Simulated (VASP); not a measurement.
# Ta (I4_1/amd) in VASP: single point with r2SCAN

Aim: the single point of Ta with r2SCAN.

Program: VASP 6.6.1. These are calculated values, not measurements. Logs are shortened: lines on timing, memory, paths and dates and some standing lists are left out, and cuts for length are marked.

**1. The cell of the first run**

The structure is tetragonal, space group I4_1/amd (No. 141). The conventional cell has a = 5.182 Å, b = 5.182 Å, c = 2.827 Å, α = 90.00°, β = 90.00°, γ = 90.00°. Within 3.5 Å of Ta (site symmetry -4m2) lie 10 Ta at 2.69 to 3.35 Å.

**2. Single point, r2SCAN**

POSCAR reads:

```
Ta
1.0
   -2.5910636501      2.5910636501      1.4134730508
    2.5910636501     -2.5910636501      1.4134730508
    2.5910636501      2.5910636501     -1.4134730508
Ta
2
Direct
    0.0000000000      0.0000000000      0.0000000000
    0.7500000000      0.2500000000      0.5000000000
```

INCAR.step1 reads:

```
SYSTEM = Ta
  ALGO = Normal
  EDIFF = 1E-5
  ENCUT = 550
  GGA = PE
  GGA_COMPAT = .FALSE.
  ISMEAR = 0
  LASPH = .TRUE.
  LCHARG = .FALSE.
  LREAL = .FALSE.
  LWAVE = .TRUE.
  NBANDS = 18
  NELM = 120
  PREC = Accurate
  SIGMA = 0.1
```

INCAR.step2 reads:

```
SYSTEM = Ta
  ALGO = Normal
  EDIFF = 1E-6
  ENCUT = 550
  GGA_COMPAT = .FALSE.
  ISIF = 2
  ISMEAR = 0
  ISTART = 1
  LASPH = .TRUE.
  LCHARG = .FALSE.
  LMIXTAU = .TRUE.
  LREAL = .FALSE.
  LWAVE = .FALSE.
  METAGGA = R2SCAN
  NBANDS = 18
  NELM = 120
  PREC = Accurate
  SIGMA = 0.1
```

KPOINTS reads:

```
k-points
0
G
  8 8 8
  0 0 0
```

Potentials or basis: VASP PAW PBE potentials, release 64 (Ta_pv).

Launch:

```sh
$ cat potpaw_PBE.64/Ta_pv/POTCAR > POTCAR
$ cp INCAR.step1 INCAR
$ mpirun -np 1 vasp_std > vasp.out
$ cp INCAR.step2 INCAR
$ mpirun -np 1 vasp_std > vasp.out
```

OUTCAR:

```text
SYSTEM = Ta
   EDIFF = 1E-6
   ENCUT = 550
   ISIF = 2
   ISMEAR = 0
   ISTART = 1
   LASPH = .TRUE.
   LREAL = .FALSE.
   METAGGA = R2SCAN
   NELM = 120
   PREC = Accurate

 ion  position               nearest neighbor table
   1  0.000  0.000  0.000-   2 2.69   2 2.69   2 2.69   2 2.69   2 3.35   2 3.35   2 3.35   2 3.35

   2  0.750  0.250  0.500-   1 2.69   1 2.69   1 2.69   1 2.69   1 3.35   1 3.35   1 3.35   1 3.35

  LATTYP: Found a body centered tetragonal cell.
 ALAT       =     5.1821273002
 C/A-ratio  =     0.5455184595

  Lattice vectors:

 A1 = (  -2.5910636501,   2.5910636501,   1.4134730508)
 A2 = (   2.5910636501,  -2.5910636501,   1.4134730508)
 A3 = (   2.5910636501,   2.5910636501,  -1.4134730508)

Analysis of symmetry for initial positions (statically):
=====================================================================
 Subroutine PRICEL returns:
 Original cell was already a primitive cell.

 Routine SETGRP: Setting up the symmetry group for a
 body centered tetragonal supercell.

 Subroutine GETGRP returns: Found 16 space group operations
 (whereof  8 operations were pure point group operations)
 out of a pool of 16 trial point group operations.

The static configuration has the point symmetry D_2d.
 The point group associated with its full space group is D_4h.

Analysis of symmetry for dynamics (positions and initial velocities):
=====================================================================
 Subroutine PRICEL returns:
 Original cell was already a primitive cell.

 Routine SETGRP: Setting up the symmetry group for a
 body centered tetragonal supercell.

 Subroutine GETGRP returns: Found 16 space group operations
 (whereof  8 operations were pure point group operations)
 out of a pool of 16 trial point group operations.

The dynamic configuration has the point symmetry D_2d.
 The point group associated with its full space group is D_4h.

 Subroutine INISYM returns: Found 16 space group operations
 (whereof  8 operations are pure point group operations),
 and found     1 'primitive' translations

----------------------------------------------------------------------------------------

                                     Primitive cell

  volume of cell :      37.9580

  direct lattice vectors                    reciprocal lattice vectors
    -2.591063650  2.591063650  1.413473051     0.000000000  0.192970945  0.353738615
     2.591063650 -2.591063650  1.413473051     0.192970945  0.000000000  0.353738615
     2.591063650  2.591063650 -1.413473051     0.192970945  0.192970945  0.000000000

  length of vectors
     3.927483640  3.927483640  3.927483640     0.402950113  0.402950113  0.272902127

  position of ions in fractional coordinates (direct lattice)
     0.000000000  0.000000000  0.000000000
     0.750000000  0.250000000  0.500000000

  ion indices of the primitive-cell ions
   primitive index   ion index
                 1           1
                 2           2

----------------------------------------------------------------------------------------

 KPOINTS: k-points

Automatic generation of k-mesh.
 Grid dimensions read from file:
 generate k-points for:    8    8    8

 Generating k-lattice:

  Cartesian coordinates                     Fractional coordinates (reciprocal lattice)
     0.000000000  0.024121368  0.044217327     0.125000000 -0.000000000  0.000000000
     0.024121368  0.000000000  0.044217327    -0.000000000  0.125000000  0.000000000
     0.024121368  0.024121368  0.000000000     0.000000000  0.000000000  0.125000000

  Length of vectors
     0.050368764  0.050368764  0.034112766

  Shift w.r.t. Gamma in fractional coordinates (k-lattice)
     0.000000000  0.000000000  0.000000000

 Subroutine IBZKPT returns following result:
 ===========================================

 Found     59 irreducible k-points:

 Following reciprocal coordinates:
            Coordinates               Weight
  0.000000  0.000000  0.000000      1.000000
  0.125000  0.000000  0.000000      8.000000
  0.250000  0.000000  0.000000      8.000000
  0.375000  0.000000  0.000000      8.000000
  0.500000  0.000000  0.000000      4.000000
  0.125000  0.125000  0.000000      8.000000
[... 16 lines left out ...]
  0.250000  0.125000  0.125000     16.000000
  0.375000  0.125000  0.125000      8.000000
 [... further k-points ...]
   k-points           NKPTS =     59   k-points in BZ     NKDIM =     59   number of bands    NBANDS=     18
   number of dos      NEDOS =    301   number of ions     NIONS =      2
   total plane-waves  NPLWV =  27000
   dimension x,y,z NGX =    30 NGY =   30 NGZ =   30
   dimension x,y,z NGXF=    60 NGYF=   60 NGZF=   60
   ions per type =               2
   NGX,Y,Z   is equivalent  to a cutoff of  12.70, 12.70, 12.70 a.u.
   NGXF,Y,Z  is equivalent  to a cutoff of  25.40, 25.40, 25.40 a.u.
 SYSTEM =  Ta
   PREC   = accura    normal or accurate (medium, high low for compatibility)
   ISTART =      1    job   : 0-new  1-cont  2-samecut
   ICHARG =      0    charge: 1-file 2-atom 10-const
   ISPIN  =      1    spin polarized calculation?
   LNONCOLLINEAR =      F non collinear calculations
   LSORBIT =      F    spin-orbit coupling
   LASPH  =      T    aspherical Exc in radial PAW
   ENCUT  =  550.0 eV  40.42 Ry    6.36 a.u.   7.51  7.51  7.51*2*pi/ulx,y,z
   NELM   =    120;   NELMIN=  2; NELMDL=  0     # of ELM steps
   EDIFF  = 0.1E-05   stopping-criterion for ELM
   LREAL  =      F    real-space projection
   EDIFFG = 0.1E-04   stopping-criterion for IOM
   NSW    =      0    number of steps for IOM
   IBRION =     -1    ionic relax: 0-MD 1-quasi-New 2-CG
   NFREE  =      0    steps in history (QN), initial steepest desc. (CG)
   ISIF   =      2    stress and relaxation
   ISYM   =      2    0-nonsym 1-usesym 2-fastsym
   POTIM  = 0.5000    time-step for ionic-motion
   TEBEG  =    0.0;   TEEND  =   0.0 temperature during run
   PSTRESS=    0.0 pullay stress
   NELECT =      22.0000    total number of electrons
   NUPDOWN=      -1.0000    fix difference up-down
   EMIN   =  10.00;   EMAX   =-10.00  energy-range for DOS
   EFERMI =   0.00;   METHOD = LEGACY
   ISMEAR =     0;   SIGMA  =   0.10  broadening in eV -4-tet -1-fermi 0-gaus
   EFERMI_NEDOS =   21; number of points for ismear=-14 and -15
   IALGO  =     38    algorithm
   IMIX   =      4    mixing-type and parameters
     AMIX     =   0.40;   BMIX     =  1.00
     AMIX_MAG =   1.60;   BMIX_MAG =  1.00
  volume/ion in A,a.u.               =      18.98       128.08
  Fermi-wavevector in a.u.,A,eV,Ry     =   1.364943  2.579368 25.348596  1.863069
  Thomas-Fermi vector in A             =   2.491215
   LORBIT       =      0    0 simple, 1 ext, 2 COOP (PROOUT), +10 PAW based schemes
   METAGGA = R2SCAN    functional components
   LHFCALC =     F    Hartree Fock is set to
   AEXX    =    0.0000 exact exchange contribution
   IVDW    =     0    specifies the selected vdW correction
   LEPSILON=     F    determine dielectric tensor
   LRPA    =     F    only Hartree local field effects (RPA)
 non-spin polarized calculation
 Gauss-broadening in eV      SIGMA  =   0.10
  energy-cutoff  :      550.00
  volume of cell :       37.96
 maximum number of plane-waves:      1132
   NGX = 15   NGY = 15   NGZ = 15

 number of electron      22.0000006 magnetization

 Free energy of the ion-electron system (eV)
  ---------------------------------------------------
  ext. energy  EPLUGINS =         0.00000000
  ---------------------------------------------------
  free energy    TOTEN  =       -95.60237483 eV

  energy without entropy =      -95.59280988  energy(sigma->0) =      -95.59759235

 E-fermi :   5.2383     XC(G=0): -13.3718

 val. band max:        5.2363357534   @ k =   0.3750   0.3750   0.0000
 cond. band min:       5.2783097081   @ k =   0.3750   0.2500   0.0000
 fundamental gap:      0.0419739547
 Fermi energy:         5.2383027289

 k-point     1 :       0.0000    0.0000    0.0000
  band No.  band energies     occupation
      1     -30.5792      2.00000
      2     -30.5792      2.00000
      3     -29.3967      2.00000
      4     -29.3786      2.00000
      5     -29.3400      2.00000
      6     -29.3400      2.00000
[... 10 lines left out ...]
     17      11.5247      0.00000
     18      12.1923      0.00000

 k-point     2 :       0.1250    0.0000    0.0000
  band No.  band energies     occupation
      1     -30.5666      2.00000
      2     -30.5145      2.00000
      3     -29.5613      2.00000
      4     -29.5289      2.00000
      5     -29.3636      2.00000
      6     -29.3299      2.00000
[... 10 lines left out ...]
     17      12.1458      0.00000
     18      13.2126      0.00000

 k-point     3 :       0.2500    0.0000    0.0000
  band No.  band energies     occupation
      1     -30.5354      2.00000
      2     -30.3745      2.00000
      3     -29.9288      2.00000
      4     -29.8286      2.00000
      5     -29.4678      2.00000
      6     -29.3059      2.00000
[... 10 lines left out ...]
     17      12.3173      0.00000
     18      15.1553      0.00000

 k-point     4 :       0.3750    0.0000    0.0000
  band No.  band energies     occupation
      1     -30.5033      2.00000
      2     -30.4026      2.00000
      3     -30.2444      2.00000
      4     -29.9374      2.00000
      5     -29.6086      2.00000
      6     -29.2824      2.00000
[... 375 lines left out ...]
      4     -29.8518      2.00000
      5     -29.4949      2.00000
      6     -29.4149      2.00000
[... 10 lines left out ...]
     17      12.3957      0.00000
     18      13.3175      0.00000

 k-point    23 :       0.2500    0.1250    0.1250
  band No.  band energies     occupation
      1     -30.4959      2.00000
      2     -30.3334      2.00000
      3     -30.1908      2.00000
      4     -29.9400      2.00000
      5     -29.6134      2.00000
      6     -29.4235      2.00000
[... 10 lines left out ...]
     17      11.8998      0.00000
     18      13.3014      0.00000

 k-point    24 :       0.3750    0.1250    0.1250
  band No.  band energies     occupation
      1     -30.5799      2.00000
      2     -30.4083      2.00000
      3     -30.2364      2.00000
      4     -29.8122      2.00000
      5     -29.7528      2.00000
      6     -29.4137      2.00000
[... 10 lines left out ...]
     17      12.7481      0.00000
     18      13.9787      0.00000

 [... further k-points ...]

------------------------ aborting loop because EDIFF is reached ----------------------------------------

  FORCE on cell =-STRESS in cart. coord.  units (eV):
  Direction    XX          YY          ZZ          XY          YZ          ZX
  --------------------------------------------------------------------------------------
  -------------------------------------------------------------------------------------
  Total        1.2705720      1.2705720     -0.1993170      0.0000000      0.0000000      0.0000000
  in kB       53.6297989     53.6297989     -8.4130065      0.0000000      0.0000000      0.0000000
  external PRESSURE =      32.9488638 kB  Pullay stress =       0.0000000 kB

 VOLUME and BASIS-vectors are now :
 -----------------------------------------------------------------------------
  energy-cutoff  :      550.00
  volume of cell :       37.96
      direct lattice vectors                 reciprocal lattice vectors
    -2.591063650  2.591063650  1.413473051     0.000000000  0.192970945  0.353738615
     2.591063650 -2.591063650  1.413473051     0.192970945  0.000000000  0.353738615
     2.591063650  2.591063650 -1.413473051     0.192970945  0.192970945  0.000000000

 POSITION                                       TOTAL-FORCE (eV/Angst)
 -----------------------------------------------------------------------------------
      0.00000      0.00000      0.00000        -0.000000      0.000000      0.000000
      0.00000      2.59106      0.70674         0.000000     -0.000000     -0.000000
 -----------------------------------------------------------------------------------
    total drift:                                0.000000     -0.000000      0.000000

  FREE ENERGIE OF THE ION-ELECTRON SYSTEM (eV)
  ---------------------------------------------------
  free  energy   TOTEN  =       -95.6023748318 eV

  energy  without entropy=      -95.5928098761  energy(sigma->0) =      -95.59759235
```

Run time: 2.6 min. Hardware: 1 thread of Intel Xeon 8481C, shared host; peak memory 0.19 GiB.

What came out:

- Free energy: -95.6024 eV
- Pressure: 3.3 GPa
- Band gap on the k mesh: zero (bands 11 and 12 overlap by 1.54 eV)

Levels at points of the mesh, in eV from the Fermi level:
```tsv
k point	band 9	band 10	band 11	band 12	band 13	band 14
(0.00, 0.00, 0.00)	-2.61	-2.27	-1.03	3.45	3.45	3.53
(0.50, 0.00, 0.00)	-2.16	-1.48	0.37	1.11	1.26	3.48
(0.50, 0.50, 0.00)	-1.72	-1.72	-0.09	-0.09	1.84	1.84
(0.50, 0.50, 0.50)	-1.07	-1.07	-0.11	-0.11	2.85	2.85
```

Caveat: the stress differs along the axes, from -1 to 5 GPa; the PAW data sets were made with another functional, which shifts forces and pressure a little; spin-orbit coupling is left out, which moves the levels of the heavy elements.

The gap in the log of VASP goes by the Fermi energy; the results here count the filled bands.